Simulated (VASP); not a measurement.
# TiC (Fm-3m) in VASP: further runs, part 2 of 2

VASP 6.6.1. The steps go on from the part before.

## Step 3: Relaxation of cell and atoms, PBE+D3(BJ)

This run uses another cell than the first one, of 10.16 Å³/atom.

INCAR

```
SYSTEM = TiC
PREC = Accurate
ENCUT = 600
EDIFF = 1E-7
ISMEAR = 0
SIGMA = 0.1
LREAL = .False.
LASPH = .True.
NELM = 120
ALGO = Normal
ISIF = 3
LWAVE = .False.
LCHARG = .False.
GGA = PE
IVDW = 12
IBRION = 2
NSW = 100
EDIFFG = -0.002
GGA_COMPAT = .False.
NELMIN = 4
```

KPOINTS

```
Automatic mesh
0
Gamma
  16 16 16
  0 0 0
```

POSCAR

```
TiC
1.0
    0.0000000000      2.1657188400      2.1657188400
    2.1657188400      0.0000000000      2.1657188400
    2.1657188400      2.1657188400      0.0000000000
Ti C
1 1
Direct
    0.0000000000      0.0000000000      0.0000000000
    0.5000000000      0.5000000000      0.5000000000
```

Potentials or basis: VASP PAW PBE potentials, release 64 (Ti_sv, C).

The run is started by

```sh
> cat potpaw_PBE.64/Ti_sv/POTCAR potpaw_PBE.64/C/POTCAR > POTCAR
> mpirun -np 1 vasp_std > vasp.out
```

OUTCAR:

```text
SYSTEM = TiC
   PREC = Accurate
   ENCUT = 600
   EDIFF = 1E-7
   ISMEAR = 0
   LREAL = .False.
   LASPH = .True.
   NELM = 120
   ISIF = 3
   GGA = PE
   IVDW = 12
   IBRION = 2
   NSW = 100
   EDIFFG = -0.002
   NELMIN = 4
 IVDW          = 12

 ion  position               nearest neighbor table
   1  0.000  0.000  0.000-   2 2.17   2 2.17   2 2.17   2 2.17   2 2.17   2 2.17
   2  0.500  0.500  0.500-   1 2.17   1 2.17   1 2.17   1 2.17   1 2.17   1 2.17

  LATTYP: Found a face centered cubic cell.
 ALAT       =     4.3314376800

  Lattice vectors:

 A1 = (   0.0000000000,   2.1657188400,   2.1657188400)
 A2 = (   2.1657188400,   0.0000000000,   2.1657188400)
 A3 = (   2.1657188400,   2.1657188400,   0.0000000000)

Analysis of symmetry for initial positions (statically):
=====================================================================
 Subroutine PRICEL returns:
 Original cell was already a primitive cell.

 Routine SETGRP: Setting up the symmetry group for a
 face centered cubic supercell.

 Subroutine GETGRP returns: Found 48 space group operations
 (whereof 48 operations were pure point group operations)
 out of a pool of 48 trial point group operations.

The static configuration has the point symmetry O_h .

Analysis of symmetry for dynamics (positions and initial velocities):
=====================================================================
 Subroutine PRICEL returns:
 Original cell was already a primitive cell.

 Routine SETGRP: Setting up the symmetry group for a
 face centered cubic supercell.

 Subroutine GETGRP returns: Found 48 space group operations
 (whereof 48 operations were pure point group operations)
 out of a pool of 48 trial point group operations.

The dynamic configuration has the point symmetry O_h .

 Subroutine INISYM returns: Found 48 space group operations
 (whereof 48 operations are pure point group operations),
 and found     1 'primitive' translations

----------------------------------------------------------------------------------------

                                     Primitive cell

  volume of cell :      20.3159

  direct lattice vectors                    reciprocal lattice vectors
     0.000000000  2.165718840  2.165718840    -0.230870227  0.230870227  0.230870227
     2.165718840  0.000000000  2.165718840     0.230870227 -0.230870227  0.230870227
     2.165718840  2.165718840  0.000000000     0.230870227  0.230870227 -0.230870227

  length of vectors
     3.062788956  3.062788956  3.062788956     0.399878963  0.399878963  0.399878963

  position of ions in fractional coordinates (direct lattice)
     0.000000000  0.000000000  0.000000000
     0.500000000  0.500000000  0.500000000

  ion indices of the primitive-cell ions
   primitive index   ion index
                 1           1
                 2           2

----------------------------------------------------------------------------------------

 KPOINTS: Automatic mesh

Automatic generation of k-mesh.
 Grid dimensions read from file:
 generate k-points for:   16   16   16

 Generating k-lattice:

  Cartesian coordinates                     Fractional coordinates (reciprocal lattice)
    -0.014429389  0.014429389  0.014429389     0.062500000  0.000000000  0.000000000
     0.014429389 -0.014429389  0.014429389     0.000000000  0.062500000  0.000000000
     0.014429389  0.014429389 -0.014429389     0.000000000  0.000000000  0.062500000

  Length of vectors
     0.024992435  0.024992435  0.024992435

  Shift w.r.t. Gamma in fractional coordinates (k-lattice)
     0.000000000  0.000000000  0.000000000

 Subroutine IBZKPT returns following result:
 ===========================================

 Found    145 irreducible k-points:

 Following reciprocal coordinates:
            Coordinates               Weight
  0.000000  0.000000  0.000000      1.000000
  0.062500  0.000000  0.000000      8.000000
  0.125000  0.000000  0.000000      8.000000
  0.187500  0.000000  0.000000      8.000000
  0.250000  0.000000  0.000000      8.000000
  0.312500  0.000000  0.000000      8.000000
[... 16 lines left out ...]
 -0.125000  0.062500  0.000000     24.000000
 -0.062500  0.062500  0.000000     12.000000
 [... further k-points ...]
   k-points           NKPTS =    145   k-points in BZ     NKDIM =    145   number of bands    NBANDS=     12
   number of dos      NEDOS =    301   number of ions     NIONS =      2
   total plane-waves  NPLWV =  13824
   dimension x,y,z NGX =    24 NGY =   24 NGZ =   24
   dimension x,y,z NGXF=    48 NGYF=   48 NGZF=   48
   ions per type =               1   1
   NGX,Y,Z   is equivalent  to a cutoff of  13.03, 13.03, 13.03 a.u.
   NGXF,Y,Z  is equivalent  to a cutoff of  26.05, 26.05, 26.05 a.u.
 SYSTEM =  TiC
   PREC   = accura    normal or accurate (medium, high low for compatibility)
   ISTART =      0    job   : 0-new  1-cont  2-samecut
   ICHARG =      2    charge: 1-file 2-atom 10-const
   ISPIN  =      1    spin polarized calculation?
   LNONCOLLINEAR =      F non collinear calculations
   LSORBIT =      F    spin-orbit coupling
   LASPH  =      T    aspherical Exc in radial PAW
   ENCUT  =  600.0 eV  44.10 Ry    6.64 a.u.   6.12  6.12  6.12*2*pi/ulx,y,z
   NELM   =    120;   NELMIN=  4; NELMDL= -5     # of ELM steps
   EDIFF  = 0.1E-06   stopping-criterion for ELM
   LREAL  =      F    real-space projection
   EDIFFG = -.2E-02   stopping-criterion for IOM
   NSW    =    100    number of steps for IOM
   IBRION =      2    ionic relax: 0-MD 1-quasi-New 2-CG
   NFREE  =      1    steps in history (QN), initial steepest desc. (CG)
   ISIF   =      3    stress and relaxation
   ISYM   =      2    0-nonsym 1-usesym 2-fastsym
   POTIM  = 0.5000    time-step for ionic-motion
   TEBEG  =    0.0;   TEEND  =   0.0 temperature during run
   PSTRESS=    0.0 pullay stress
   NELECT =      16.0000    total number of electrons
   NUPDOWN=      -1.0000    fix difference up-down
   EMIN   =  10.00;   EMAX   =-10.00  energy-range for DOS
   EFERMI =   0.00;   METHOD = LEGACY
   ISMEAR =     0;   SIGMA  =   0.10  broadening in eV -4-tet -1-fermi 0-gaus
   EFERMI_NEDOS =   21; number of points for ismear=-14 and -15
   IALGO  =     38    algorithm
   IMIX   =      4    mixing-type and parameters
     AMIX     =   0.40;   BMIX     =  1.00
     AMIX_MAG =   1.60;   BMIX_MAG =  1.00
  volume/ion in A,a.u.               =      10.16        68.55
  Fermi-wavevector in a.u.,A,eV,Ry     =   1.511829  2.856943 31.097854  2.285628
  Thomas-Fermi vector in A             =   2.621834
   LORBIT       =      0    0 simple, 1 ext, 2 COOP (PROOUT), +10 PAW based schemes
   GGA     = PE    functional components
   LHFCALC =     F    Hartree Fock is set to
   AEXX    =    0.0000 exact exchange contribution
   IVDW    =    12    specifies the selected vdW correction
   LEPSILON=     F    determine dielectric tensor
   LRPA    =     F    only Hartree local field effects (RPA)
 conjugate gradient relaxation of ions
 non-spin polarized calculation
 Gauss-broadening in eV      SIGMA  =   0.10
  energy-cutoff  :      600.00
  volume of cell :       20.32
 maximum number of plane-waves:       700
   NGX = 13   NGY = 13   NGZ = 13

--------------------------------------- Ionic step        1  -------------------------------------------

 number of electron      16.0000000 magnetization

 Free energy of the ion-electron system (eV)
  ---------------------------------------------------
  ext. energy  EPLUGINS =         0.00000000
  ---------------------------------------------------
  free energy    TOTEN  =       -18.71004459 eV

  energy without entropy =      -18.70801047  energy(sigma->0) =      -18.70902753

------------------------ aborting loop because EDIFF is reached ----------------------------------------

 Edisp (eV)   -0.89084

 E8    (eV) :    -0.3826
[... 31 lines left out ...]
--------------------------------------- Ionic step        2  -------------------------------------------

 number of electron      16.0000002 magnetization

 E-fermi :  10.1781     XC(G=0): -13.0332

 val. band max:       10.1710674566   @ k =   0.1250   0.0625   0.0000
 cond. band min:      10.2048760890   @ k =   0.5000   0.5000   0.0000
 fundamental gap:      0.0338086324
 Fermi energy:        10.1780832364

 k-point     1 :       0.0000    0.0000    0.0000
  band No.  band energies     occupation
      1     -46.2193      2.00000
      2     -22.2055      2.00000
      3     -22.2055      2.00000
      4     -22.2055      2.00000
      5      -2.5114      2.00000
      6      10.8982      0.00000
      7      10.8982      0.00000
      8      10.8982      0.00000
      9      11.9433      0.00000
     10      11.9433      0.00000
     11      11.9433      0.00000
     12      12.0357      0.00000
[... 504 lines left out ...]
--------------------------------------- Ionic step        6  -------------------------------------------

 number of electron      16.0000003 magnetization

 Free energy of the ion-electron system (eV)
  ---------------------------------------------------
  ext. energy  EPLUGINS =         0.00000000
  ---------------------------------------------------
  free energy    TOTEN  =       -18.69627626 eV

  energy without entropy =      -18.69430147  energy(sigma->0) =      -18.69528886

 E-fermi :   9.7361     XC(G=0): -12.8423

 val. band max:        9.7320961207   @ k =   0.1250   0.1250   0.0000
 cond. band min:       9.7404381470   @ k =   0.1250   0.0625   0.0000
 fundamental gap:      0.0083420262
 Fermi energy:         9.7361396872

 k-point     1 :       0.0000    0.0000    0.0000
  band No.  band energies     occupation
      1     -46.7659      2.00000
      2     -22.7752      2.00000
      3     -22.7752      2.00000
      4     -22.7752      2.00000
      5      -2.7845      2.00000
      6      10.4457      0.00000
      7      10.4457      0.00000
      8      10.4457      0.00000
      9      11.4545      0.00000
     10      11.4545      0.00000
     11      11.4545      0.00000
     12      11.5149      0.00000
[... 378 lines left out ...]
  FREE ENERGIE OF THE ION-ELECTRON SYSTEM (eV)
  ---------------------------------------------------
  free  energy   TOTEN  =       -19.6132042020 eV

  energy  without entropy=      -19.6112294150  energy(sigma->0) =      -19.61221681

 reached required accuracy - stopping structural energy minimisation
```

OSZICAR:

```text
N       E                     dE             d eps       ncg     rms          rms(c)
DAV:   1     0.126289129841E+03    0.12629E+03   -0.92314E+03  3480   0.174E+03
DAV:   2    -0.132976230744E+02   -0.13959E+03   -0.13304E+03  3568   0.404E+02
DAV:   3    -0.237628520535E+02   -0.10465E+02   -0.10035E+02  4604   0.102E+02
[... 64 lines left out ...]
DAV:   3    -0.186962754016E+02    0.32670E-05   -0.12757E-05  3972   0.406E-02    0.496E-03
DAV:   4    -0.186962755326E+02   -0.13102E-06   -0.42006E-06  3716   0.213E-02    0.264E-03
DAV:   5    -0.186962760383E+02   -0.50565E-06   -0.44720E-07  4036   0.687E-03    0.788E-04
DAV:   6    -0.186962761985E+02   -0.16020E-06   -0.21407E-07  2964   0.257E-03    0.763E-04
DAV:   7    -0.186962762579E+02   -0.59419E-07   -0.35463E-08  1780   0.201E-03
   6 F= -.19613204E+02 E0= -.19612217E+02  d E =-.148555E-05
```

Wall time 1.8 min (1 thread of Intel Xeon 8481C, shared host); peak memory 0.19 GiB.

Results:

```yaml
Free_energy: -19.6132 eV
Relaxed_volume: 9.88 Å³/atom
Relaxed_cell: a = 3.035 Å, b = 3.035 Å, c = 3.035 Å, α = 60.00°, β = 60.00°, γ = 60.00°
Space_group_after_relaxing_to_0.1_Å: Fm-3m (No. 225)
Energy_gained_by_relaxing: 6.2 meV/atom
Ionic_steps: 6
Pressure_after_relaxing: 0.0 GPa
Band_gap_on_the_k_mesh: zero (bands 8 and 9 overlap by 1.11 eV)
Dispersion_energy_per_atom: -0.458 eV
```

The path:
| step | energy change (eV) | largest force (eV/Å) | pressure (GPa) | volume (Å³) |
| --- | --- | --- | --- | --- |
| 1 | 0.0000 | 0.0000 | -6.91 | 20.32 |
| 2 | 0.0096 | 0.0000 | 10.24 | 19.05 |
| 3 | -0.0123 | 0.0000 | -0.05 | 19.76 |
| 4 | -0.0123 | 0.0000 | 0.08 | 19.75 |
| 5 | -0.0123 | 0.0000 | -0.08 | 19.77 |
| 6 | -0.0123 | 0.0000 | 0.00 | 19.76 |

Final structure:
```
CELL_PARAMETERS angstrom
0.00000 2.14575 2.14575
2.14575 0.00000 2.14575
2.14575 2.14575 0.00000
ATOMIC_POSITIONS crystal
Ti 0.00000 0.00000 0.00000
C 0.50000 0.50000 0.50000
```

Levels at points of the mesh, in eV from the Fermi level:
```csv
k point,band 5,band 6,band 7,band 8,band 9,band 10,band 11,band 12
"(0.00, 0.00, 0.00)",-12.52,0.71,0.71,0.71,1.72,1.72,1.72,1.78
"(0.50, 0.00, 0.00)",-8.91,-5.96,-2.98,-2.98,3.03,3.03,4.26,8.38
"(0.50, 0.50, 0.00)",-10.22,-3.44,-1.69,-0.01,-0.01,2.82,3.66,3.66
```
